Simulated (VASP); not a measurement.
# TiN (Fm-3m) in VASP: single point with PBEsol

Aim: the single point of TiN with PBEsol.

Program: VASP 6.6.1. These are calculated values, not measurements. Logs are shortened: lines on timing, memory, paths and dates and some standing lists are left out, and cuts for length are marked.

## Step 1: The cell of the first run

The structure is cubic, space group Fm-3m (No. 225). Conventional cell: a = 4.204 Å, b = 4.204 Å, c = 4.204 Å, α = 90.00°, β = 90.00°, γ = 90.00°. Ti (site symmetry m-3m) has 6 N at 2.10 Å within 2.8 Å. N (site symmetry m-3m) has 6 Ti at 2.10 Å within 2.8 Å.

## Step 2: Single point, PBEsol

The input, INCAR:

```
SYSTEM = TiN
PREC = Accurate
ENCUT = 600
EDIFF = 1E-6
ISMEAR = -1
SIGMA = 0.1
LREAL = .False.
LASPH = .True.
NELM = 120
ALGO = Normal
ISIF = 2
LWAVE = .False.
LCHARG = .True.
GGA = PS
LELF = .True.
LVHAR = .True.
NBANDS = 16
GGA_COMPAT = .False.
```

The input, KPOINTS:

```
Automatic mesh
0
Gamma
  12 12 12
  0 0 0
```

The input, POSCAR:

```
TiN
1.0
    0.0000000000      2.1022420814      2.1022420814
    2.1022420814      0.0000000000      2.1022420814
    2.1022420814      2.1022420814      0.0000000000
Ti N
1 1
Direct
    0.0000000000      0.0000000000      0.0000000000
    0.5000000000      0.5000000000      0.5000000000
```

Potentials or basis: VASP PAW PBE potentials, release 64 (Ti_sv, N).

Command:

```sh
$ cat potpaw_PBE.64/Ti_sv/POTCAR potpaw_PBE.64/N/POTCAR > POTCAR
$ mpirun -np 1 vasp_std > vasp.out
```

OUTCAR:

```text
SYSTEM = TiN
   PREC = Accurate
   ENCUT = 600
   EDIFF = 1E-6
   ISMEAR = -1
   LREAL = .False.
   LASPH = .True.
   NELM = 120
   ISIF = 2
   GGA = PS

 ion  position               nearest neighbor table
   1  0.000  0.000  0.000-   2 2.10   2 2.10   2 2.10   2 2.10   2 2.10   2 2.10
   2  0.500  0.500  0.500-   1 2.10   1 2.10   1 2.10   1 2.10   1 2.10   1 2.10

  LATTYP: Found a face centered cubic cell.
 ALAT       =     4.2044841628

  Lattice vectors:

 A1 = (   0.0000000000,   2.1022420814,   2.1022420814)
 A2 = (   2.1022420814,   0.0000000000,   2.1022420814)
 A3 = (   2.1022420814,   2.1022420814,   0.0000000000)

Analysis of symmetry for initial positions (statically):
=====================================================================
 Subroutine PRICEL returns:
 Original cell was already a primitive cell.

 Routine SETGRP: Setting up the symmetry group for a
 face centered cubic supercell.

 Subroutine GETGRP returns: Found 48 space group operations
 (whereof 48 operations were pure point group operations)
 out of a pool of 48 trial point group operations.

The static configuration has the point symmetry O_h .

Analysis of symmetry for dynamics (positions and initial velocities):
=====================================================================
 Subroutine PRICEL returns:
 Original cell was already a primitive cell.

 Routine SETGRP: Setting up the symmetry group for a
 face centered cubic supercell.

 Subroutine GETGRP returns: Found 48 space group operations
 (whereof 48 operations were pure point group operations)
 out of a pool of 48 trial point group operations.

The dynamic configuration has the point symmetry O_h .

 Subroutine INISYM returns: Found 48 space group operations
 (whereof 48 operations are pure point group operations),
 and found     1 'primitive' translations

----------------------------------------------------------------------------------------

                                     Primitive cell

  volume of cell :      18.5814

  direct lattice vectors                    reciprocal lattice vectors
     0.000000000  2.102242081  2.102242081    -0.237841305  0.237841305  0.237841305
     2.102242081  0.000000000  2.102242081     0.237841305 -0.237841305  0.237841305
     2.102242081  2.102242081  0.000000000     0.237841305  0.237841305 -0.237841305

  length of vectors
     2.973019263  2.973019263  2.973019263     0.411953224  0.411953224  0.411953224

[... 79 lines left out ...]
   NELM   =    120;   NELMIN=  2; NELMDL= -5     # of ELM steps
   EDIFF  = 0.1E-05   stopping-criterion for ELM
   LREAL  =      F    real-space projection
   EDIFFG = 0.1E-04   stopping-criterion for IOM
   NSW    =      0    number of steps for IOM
   IBRION =     -1    ionic relax: 0-MD 1-quasi-New 2-CG
   NFREE  =      0    steps in history (QN), initial steepest desc. (CG)
   ISIF   =      2    stress and relaxation
   ISYM   =      2    0-nonsym 1-usesym 2-fastsym
   POTIM  = 0.5000    time-step for ionic-motion
   TEBEG  =    0.0;   TEEND  =   0.0 temperature during run
   PSTRESS=    0.0 pullay stress
   NELECT =      17.0000    total number of electrons
   NUPDOWN=      -1.0000    fix difference up-down
   EMIN   =  10.00;   EMAX   =-10.00  energy-range for DOS
   EFERMI =   0.00;   METHOD = LEGACY
   ISMEAR =    -1;   SIGMA  =   0.10  broadening in eV -4-tet -1-fermi 0-gaus
   EFERMI_NEDOS =   21; number of points for ismear=-14 and -15
   IALGO  =     38    algorithm
   IMIX   =      4    mixing-type and parameters
     AMIX     =   0.40;   BMIX     =  1.00
     AMIX_MAG =   1.60;   BMIX_MAG =  1.00
  volume/ion in A,a.u.               =       9.29        62.70
  Fermi-wavevector in a.u.,A,eV,Ry     =   1.589273  3.003290 34.365427  2.525788
  Thomas-Fermi vector in A             =   2.688148
   LORBIT       =      0    0 simple, 1 ext, 2 COOP (PROOUT), +10 PAW based schemes
   GGA     = PS    functional components
   LHFCALC =     F    Hartree Fock is set to
   AEXX    =    0.0000 exact exchange contribution
   IVDW    =     0    specifies the selected vdW correction
   LEPSILON=     F    determine dielectric tensor
   LRPA    =     F    only Hartree local field effects (RPA)
 non-spin polarized calculation
  energy-cutoff  :      600.00
  volume of cell :       18.58
 maximum number of plane-waves:       636
   NGX = 11   NGY = 11   NGZ = 11

 number of electron      16.9999998 magnetization

 Free energy of the ion-electron system (eV)
  ---------------------------------------------------
  ext. energy  EPLUGINS =         0.00000000
  ---------------------------------------------------
  free energy    TOTEN  =       -20.79603267 eV

  energy without entropy =      -20.77053878  energy(sigma->0) =      -20.78328572

 E-fermi :  11.6388     XC(G=0): -13.3694

 val. band max:       11.6159186745   @ k =   0.1667   0.0000   0.0000
 cond. band min:      11.6610705636   @ k =   0.0833   0.0833   0.0000
 fundamental gap:      0.0451518891
 Fermi energy:        11.6388031596

 k-point     1 :       0.0000    0.0000    0.0000
  band No.  band energies     occupation
      1     -45.8996      2.00000
      2     -21.9594      2.00000
      3     -21.9594      2.00000
      4     -21.9594      2.00000
      5      -5.5299      2.00000
      6       9.6213      2.00000
[... 433 lines left out ...]
      3     -22.1474      2.00000
      4     -22.0463      2.00000
      5      -3.1386      2.00000
      6       4.0044      2.00000
[... 8 lines left out ...]
     15      24.8713      0.00000
     16      25.9344      0.00000

 [... further k-points ...]

------------------------ aborting loop because EDIFF is reached ----------------------------------------

  FORCE on cell =-STRESS in cart. coord.  units (eV):
  Direction    XX          YY          ZZ          XY          YZ          ZX
  --------------------------------------------------------------------------------------
  -------------------------------------------------------------------------------------
  Total        0.0391241      0.0391241      0.0391241     -0.0000000     -0.0000000      0.0000000
  in kB        3.3734666      3.3734666      3.3734666     -0.0000000     -0.0000000      0.0000000
  external PRESSURE =       3.3734666 kB  Pullay stress =       0.0000000 kB

 VOLUME and BASIS-vectors are now :
 -----------------------------------------------------------------------------
  energy-cutoff  :      600.00
  volume of cell :       18.58
      direct lattice vectors                 reciprocal lattice vectors
     0.000000000  2.102242081  2.102242081    -0.237841305  0.237841305  0.237841305
     2.102242081  0.000000000  2.102242081     0.237841305 -0.237841305  0.237841305
     2.102242081  2.102242081  0.000000000     0.237841305  0.237841305 -0.237841305

 POSITION                                       TOTAL-FORCE (eV/Angst)
 -----------------------------------------------------------------------------------
      0.00000      0.00000      0.00000        -0.000000      0.000000      0.000000
      2.10224      2.10224      2.10224         0.000000     -0.000000     -0.000000
 -----------------------------------------------------------------------------------
    total drift:                                0.000000     -0.000000     -0.000000

  FREE ENERGIE OF THE ION-ELECTRON SYSTEM (eV)
  ---------------------------------------------------
  free  energy   TOTEN  =       -20.7960326692 eV

  energy  without entropy=      -20.7705387789  energy(sigma->0) =      -20.78328572
```

It took 25 s on 1 thread of Intel Xeon 8481C, shared host; peak memory 0.15 GiB.

What came out:

| Property | Result |
| --- | --- |
| Free energy | -20.7960 eV |
| Pressure | 0.3 GPa |
| Band gap on the k mesh | zero (an odd number of electrons rules out a gap without spin polarisation) |

Levels at points of the mesh, in eV from the Fermi level:
```csv
k point,band 7,band 8,band 9,band 10,band 11,band 12
"(0.00, 0.00, 0.00)",-2.02,-2.02,-0.62,-0.62,-0.62,0.63
"(0.50, 0.00, 0.00)",-5.59,-5.59,1.81,1.81,2.52,6.02
"(0.50, 0.50, 0.00)",-3.22,-3.22,-3.20,1.75,2.55,2.55
```

Caveat: the PAW data sets were made with another functional, which shifts forces and pressure a little; an odd number of electrons without spin polarisation forces a metal; a magnetic or distorted state may lie lower.

The gap in the log of VASP goes by the Fermi energy; the results here count the filled bands.